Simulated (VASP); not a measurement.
# Te (P3_121) in VASP: further runs

Runs on Te. Level: PBE+D3(BJ). Tasks: single point.

Everything below comes from runs of VASP 6.6.1. Logs are shortened: lines on timing, memory, paths and dates and some standing lists are left out, and cuts for length are marked.

## Step 1: The cell of the first run

It takes space group P3_121 (No. 152, trigonal). Conventional cell: a = 4.320 Å, b = 4.320 Å, c = 5.966 Å, α = 90.00°, β = 90.00°, γ = 120.00°. Te (site symmetry 2) has 6 Te at 2.91 to 3.35 Å within 3.8 Å.

## Step 2: Single point, PBE+D3(BJ)

Contents of INCAR:

```
SYSTEM = Te
  PREC = Accurate
  ENCUT = 520
  EDIFF = 1E-7
  ISMEAR = 0
  SIGMA = 0.01
  LREAL = .FALSE.
  LASPH = .TRUE.
  NELM = 80
  ALGO = Normal
  ISIF = 2
  LWAVE = .FALSE.
  LCHARG = .TRUE.
  GGA = PE
  IVDW = 12
  LELF = .TRUE.
  LVHAR = .TRUE.
  NBANDS = 16
```

Contents of KPOINTS:

```
Automatic mesh
0
G
  9 9 6
  0 0 0
```

Contents of POSCAR:

```
Te
1.0
    4.3195876489      0.0000000000      0.0000000000
   -2.1597938244      3.7408726378      0.0000000000
    0.0000000000      0.0000000000      5.9664055653
Te
3
Direct
    0.2844574700      0.0000000000      0.3333333333
    0.0000000000      0.2844574700      0.6666666667
    0.7155425300      0.7155425300      0.0000000000
```

Potentials or basis: VASP PAW PBE potentials, release 64 (Te).

On the command line:

```sh
$ cat potpaw_PBE.64/Te/POTCAR > POTCAR
$ mpirun -np 1 vasp_std > vasp.out
```

OUTCAR:

```text
SYSTEM = Te
   PREC = Accurate
   ENCUT = 520
   EDIFF = 1E-7
   ISMEAR = 0
   LREAL = .FALSE.
   LASPH = .TRUE.
   NELM = 80
   ISIF = 2
   GGA = PE
   IVDW = 12
 IVDW          = 12

 ion  position               nearest neighbor table
   1  0.284  0.000  0.333-   3 2.91   2 2.91   3 3.35   3 3.35   2 3.35   2 3.35
   2  0.000  0.284  0.667-   3 2.91   1 2.91   3 3.35   3 3.35   1 3.35   1 3.35
   3  0.716  0.716  0.000-   2 2.91   1 2.91   2 3.35   1 3.35   1 3.35   2 3.35

  LATTYP: Found a hexagonal cell.
 ALAT       =     4.3195876489
 C/A-ratio  =     1.3812442414

  Lattice vectors:

 A1 = (   4.3195876489,   0.0000000000,   0.0000000000)
 A2 = (  -2.1597938244,   3.7408726378,   0.0000000000)
 A3 = (   0.0000000000,   0.0000000000,   5.9664055653)

Analysis of symmetry for initial positions (statically):
=====================================================================
 Subroutine PRICEL returns:
 Original cell was already a primitive cell.

 Routine SETGRP: Setting up the symmetry group for a
 hexagonal supercell.

 Subroutine GETGRP returns: Found  6 space group operations
 (whereof  2 operations were pure point group operations)
 out of a pool of 24 trial point group operations.

The static configuration has the point symmetry C_2 .
 The point group associated with its full space group is D_3 .

Analysis of symmetry for dynamics (positions and initial velocities):
=====================================================================
 Subroutine PRICEL returns:
 Original cell was already a primitive cell.

 Routine SETGRP: Setting up the symmetry group for a
 hexagonal supercell.

 Subroutine GETGRP returns: Found  6 space group operations
 (whereof  2 operations were pure point group operations)
 out of a pool of 24 trial point group operations.

The dynamic configuration has the point symmetry C_2 .
 The point group associated with its full space group is D_3 .

 Subroutine INISYM returns: Found  6 space group operations
 (whereof  2 operations are pure point group operations),
 and found     1 'primitive' translations

----------------------------------------------------------------------------------------

                                     Primitive cell

  volume of cell :      96.4113

  direct lattice vectors                    reciprocal lattice vectors
     4.319587649  0.000000000  0.000000000     0.231503579  0.133658654  0.000000000
    -2.159793824  3.740872638  0.000000000     0.000000000  0.267317307  0.000000000
     0.000000000  0.000000000  5.966405565     0.000000000  0.000000000  0.167605100

  length of vectors
     4.319587649  4.319587649  5.966405565     0.267317307  0.267317307  0.167605100

  position of ions in fractional coordinates (direct lattice)
     0.284457470  0.000000000  0.333333333
     0.000000000  0.284457470  0.666666667
     0.715542530  0.715542530  0.000000000

  ion indices of the primitive-cell ions
   primitive index   ion index
                 1           1
                 2           2
                 3           3

----------------------------------------------------------------------------------------

 KPOINTS: Automatic mesh

Automatic generation of k-mesh.
 Grid dimensions read from file:
 generate k-points for:    9    9    6

 Generating k-lattice:

  Cartesian coordinates                     Fractional coordinates (reciprocal lattice)
     0.025722620  0.014850962  0.000000000     0.111111111 -0.000000000  0.000000000
     0.000000000  0.029701923  0.000000000     0.000000000  0.111111111  0.000000000
     0.000000000  0.000000000  0.027934183     0.000000000  0.000000000  0.166666667

  Length of vectors
     0.029701923  0.029701923  0.027934183

  Shift w.r.t. Gamma in fractional coordinates (k-lattice)
     0.000000000  0.000000000  0.000000000

 Subroutine IBZKPT returns following result:
 ===========================================

 Found     62 irreducible k-points:

 Following reciprocal coordinates:
            Coordinates               Weight
  0.000000  0.000000  0.000000      1.000000
  0.111111  0.000000  0.000000      6.000000
  0.222222  0.000000  0.000000      6.000000
  0.333333  0.000000  0.000000      6.000000
  0.444444  0.000000  0.000000      6.000000
  0.111111  0.111111  0.000000      6.000000
[... 16 lines left out ...]
  0.222222  0.111111  0.166667     12.000000
 -0.111111  0.333333  0.166667     12.000000
 [... further k-points ...]
   k-points           NKPTS =     62   k-points in BZ     NKDIM =     62   number of bands    NBANDS=     16
   number of dos      NEDOS =    301   number of ions     NIONS =      3
   total plane-waves  NPLWV =  49152
   dimension x,y,z NGX =    32 NGY =   32 NGZ =   48
   dimension x,y,z NGXF=    64 NGYF=   64 NGZF=   96
   ions per type =               3
   NGX,Y,Z   is equivalent  to a cutoff of  12.32, 12.32, 13.37 a.u.
   NGXF,Y,Z  is equivalent  to a cutoff of  24.63, 24.63, 26.75 a.u.
 SYSTEM =  Te
   PREC   = accura    normal or accurate (medium, high low for compatibility)
   ISTART =      0    job   : 0-new  1-cont  2-samecut
   ICHARG =      2    charge: 1-file 2-atom 10-const
   ISPIN  =      1    spin polarized calculation?
   LNONCOLLINEAR =      F non collinear calculations
   LSORBIT =      F    spin-orbit coupling
   LASPH  =      T    aspherical Exc in radial PAW
   ENCUT  =  520.0 eV  38.22 Ry    6.18 a.u.   8.03  8.03 11.09*2*pi/ulx,y,z
   NELM   =     80;   NELMIN=  2; NELMDL= -5     # of ELM steps
   EDIFF  = 0.1E-06   stopping-criterion for ELM
   LREAL  =      F    real-space projection
   EDIFFG = 0.1E-05   stopping-criterion for IOM
   NSW    =      0    number of steps for IOM
   IBRION =     -1    ionic relax: 0-MD 1-quasi-New 2-CG
   NFREE  =      0    steps in history (QN), initial steepest desc. (CG)
   ISIF   =      2    stress and relaxation
   ISYM   =      2    0-nonsym 1-usesym 2-fastsym
   POTIM  = 0.5000    time-step for ionic-motion
   TEBEG  =    0.0;   TEEND  =   0.0 temperature during run
   PSTRESS=    0.0 pullay stress
   NELECT =      18.0000    total number of electrons
   NUPDOWN=      -1.0000    fix difference up-down
   EMIN   =  10.00;   EMAX   =-10.00  energy-range for DOS
   EFERMI =   0.00;   METHOD = LEGACY
   ISMEAR =     0;   SIGMA  =   0.01  broadening in eV -4-tet -1-fermi 0-gaus
   EFERMI_NEDOS =   21; number of points for ismear=-14 and -15
   IALGO  =     38    algorithm
   IMIX   =      4    mixing-type and parameters
     AMIX     =   0.40;   BMIX     =  1.00
     AMIX_MAG =   1.60;   BMIX_MAG =  1.00
  volume/ion in A,a.u.               =      32.14       216.87
  Fermi-wavevector in a.u.,A,eV,Ry     =   0.935671  1.768161 11.911623  0.875480
  Thomas-Fermi vector in A             =   2.062602
   LORBIT       =      0    0 simple, 1 ext, 2 COOP (PROOUT), +10 PAW based schemes
   GGA     = PE    functional components
   LHFCALC =     F    Hartree Fock is set to
   AEXX    =    0.0000 exact exchange contribution
   IVDW    =    12    specifies the selected vdW correction
   LEPSILON=     F    determine dielectric tensor
   LRPA    =     F    only Hartree local field effects (RPA)
 non-spin polarized calculation
 Gauss-broadening in eV      SIGMA  =   0.01
  energy-cutoff  :      520.00
  volume of cell :       96.41
 maximum number of plane-waves:      2620
   NGX = 17   NGY = 17   NGZ = 23

 number of electron      17.9999998 magnetization

 Free energy of the ion-electron system (eV)
  ---------------------------------------------------
  ext. energy  EPLUGINS =         0.00000000
  ---------------------------------------------------
  free energy    TOTEN  =        -9.37639931 eV

  energy without entropy =       -9.37637322  energy(sigma->0) =       -9.37638627

 E-fermi :   6.6808     XC(G=0):  -9.3403

 val. band max:        6.6699388878   @ k =   0.3333   0.3333   0.5000
 cond. band min:       6.6890030639   @ k =   0.3333   0.3333   0.5000
 fundamental gap:      0.0190641761
 Fermi energy:         6.6808241707

 k-point     1 :       0.0000    0.0000    0.0000
  band No.  band energies     occupation
      1      -7.2136      2.00000
      2      -3.8426      2.00000
      3      -3.8426      2.00000
      4       3.7309      2.00000
      5       4.0790      2.00000
      6       4.0790      2.00000
[... 8 lines left out ...]
     15      12.7851      0.00000
     16      12.7851      0.00000

 k-point     2 :       0.1111    0.0000    0.0000
  band No.  band energies     occupation
      1      -7.1150      2.00000
      2      -3.8530      2.00000
      3      -3.8101      2.00000
      4       2.9206      2.00000
      5       3.5021      2.00000
      6       3.7426      2.00000
[... 8 lines left out ...]
     15      12.6975      0.00000
     16      12.9700      0.00000

 k-point     3 :       0.2222    0.0000    0.0000
  band No.  band energies     occupation
      1      -6.8281      2.00000
      2      -3.9463      2.00000
      3      -3.7185      2.00000
      4       1.9695      2.00000
      5       2.7782      2.00000
      6       3.2629      2.00000
[... 8 lines left out ...]
     15      12.9476      0.00000
     16      13.6923      0.00000

 k-point     4 :       0.3333    0.0000    0.0000
  band No.  band energies     occupation
      1      -6.3906      2.00000
      2      -4.2323      2.00000
      3      -3.5991      2.00000
      4       1.5406      2.00000
      5       2.2136      2.00000
      6       2.8815      2.00000
[... 8 lines left out ...]
     15      13.8157      0.00000
     16      14.6288      0.00000
[... 324 lines left out ...]
 k-point    22 :       0.1111    0.1111    0.1667
  band No.  band energies     occupation
      1      -6.8249      2.00000
      2      -4.6681      2.00000
      3      -3.0103      2.00000
      4       2.3896      2.00000
      5       2.6684      2.00000
      6       3.7446      2.00000
[... 8 lines left out ...]
     15      12.7879      0.00000
     16      13.2063      0.00000

 k-point    23 :       0.2222    0.1111    0.1667
  band No.  band energies     occupation
      1      -6.4728      2.00000
      2      -4.4990      2.00000
      3      -3.3697      2.00000
      4       1.9605      2.00000
      5       2.3580      2.00000
      6       3.4856      2.00000
[... 8 lines left out ...]
     15      13.1947      0.00000
     16      13.8271      0.00000

 k-point    24 :      -0.1111    0.3333    0.1667
  band No.  band energies     occupation
      1      -6.4606      2.00000
      2      -4.6174      2.00000
      3      -3.1789      2.00000
      4       1.5577      2.00000
      5       2.1865      2.00000
      6       3.1992      2.00000
[... 8 lines left out ...]
     15      13.7732      0.00000
     16      14.6247      0.00000

 [... further k-points ...]

------------------------ aborting loop because EDIFF is reached ----------------------------------------

 Edisp (eV)   -1.36823

 E8    (eV) :    -0.6285

  FORCE on cell =-STRESS in cart. coord.  units (eV):
  Direction    XX          YY          ZZ          XY          YZ          ZX
  --------------------------------------------------------------------------------------
  -------------------------------------------------------------------------------------
  Total      -0.02366    -0.02366     0.00829    -0.00000     0.00000     0.00000
  in kB      -0.39322    -0.39322     0.13781    -0.00000     0.00000     0.00000
  external pressure =       -0.22 kB  Pullay stress =        0.00 kB

 VOLUME and BASIS-vectors are now :
 -----------------------------------------------------------------------------
  energy-cutoff  :      520.00
  volume of cell :       96.41
      direct lattice vectors                 reciprocal lattice vectors
     4.319587649  0.000000000  0.000000000     0.231503579  0.133658654  0.000000000
    -2.159793824  3.740872638  0.000000000     0.000000000  0.267317307  0.000000000
     0.000000000  0.000000000  5.966405565     0.000000000  0.000000000  0.167605100

 POSITION                                       TOTAL-FORCE (eV/Angst)
 -----------------------------------------------------------------------------------
      1.22874      0.00000      1.98880         0.011422      0.000000      0.000000
     -0.61437      1.06412      3.97760        -0.005711      0.009892     -0.000000
      1.54542      2.67675      0.00000        -0.005711     -0.009892     -0.000000
 -----------------------------------------------------------------------------------
    total drift:                                0.000000     -0.000000      0.000000

  FREE ENERGIE OF THE ION-ELECTRON SYSTEM (eV)
  ---------------------------------------------------
  free  energy   TOTEN  =       -10.7446327957 eV

  energy  without entropy=      -10.7446067035  energy(sigma->0) =      -10.74461975
```

Run time: 55 s. Hardware: 1 thread of Intel Xeon Platinum 8488C (Sapphire Rapids), shared host; peak memory 0.26 GiB.

Results:

* Free energy: -10.7446 eV
* Pressure: 0.0 GPa
* Largest force: 0.011 eV/Å
* Band gap on the k mesh: 0.02 eV, direct
* Dispersion energy per atom: -0.456 eV

Forces in eV/Å, atoms in the order of the input:
```
Te   0.011  0.000  0.000
Te  -0.006  0.010  0.000
Te  -0.006 -0.010  0.000
```

Caveat: spin-orbit coupling is left out, which moves the levels of the heavy elements. A k mesh can miss the band edges.

## Step 3: Single point, PBE+D3(BJ)

Contents of INCAR:

```
ALGO = Normal
EDIFF = 1E-7
ENCUT = 520
GGA = PE
ISIF = 2
ISMEAR = 0
IVDW = 12
LASPH = True
LCHARG = False
LREAL = False
LWAVE = False
NBANDS = 16
NELM = 80
PREC = Accurate
SIGMA = 0.1
```

Contents of KPOINTS:

```
k-points
0
Gamma
  12 12 8
```

Contents of POSCAR:

```
Te
1.0
    4.3165953890      0.0000000000      0.0000000000
   -2.1582976945      3.7382812647      0.0000000000
    0.0000000000      0.0000000000      5.9691302748
Te
3
Direct
    0.2847541133      0.0000000000      0.3333333333
    0.0000000000      0.2847541133      0.6666666667
    0.7152458867      0.7152458867      0.0000000000
```

Potentials or basis: VASP PAW PBE potentials, release 64 (Te).

On the command line:

```sh
$ cat potpaw_PBE.64/Te/POTCAR > POTCAR
$ mpirun -np 1 vasp_std > vasp.out
```

It took 1.8 min on 1 thread of Intel Xeon Platinum 8488C (Sapphire Rapids), shared host; peak memory 0.31 GiB.

It converged, with:

* Free energy: -10.7463 eV
* Pressure: 0.0 GPa
* Largest force: 0.012 eV/Å
* Dispersion energy per atom: -0.457 eV

Forces on the atoms (eV/Å):
```
Te   0.012  0.000  0.000
Te  -0.006  0.010  0.000
Te  -0.006 -0.010  0.000
```

Levels at points of the mesh, in eV from the Fermi level:
```csv
k point,band 7,band 8,band 9,band 10,band 11,band 12
"(0.00, 0.00, 0.00)",-1.81,-1.81,-1.18,0.96,0.96,1.66
"(0.50, 0.00, 0.00)",-3.91,-0.87,-0.75,0.53,0.55,2.46
"(0.00, 0.00, 0.50)",-1.31,-0.88,-0.88,0.21,0.31,0.31
"(0.50, 0.00, 0.50)",-2.80,-2.53,-0.36,0.33,1.98,2.62
```

Caveat: spin-orbit coupling is left out, which moves the levels of the heavy elements; pairwise dispersion overbinds metals, which lowers pressure and volume.
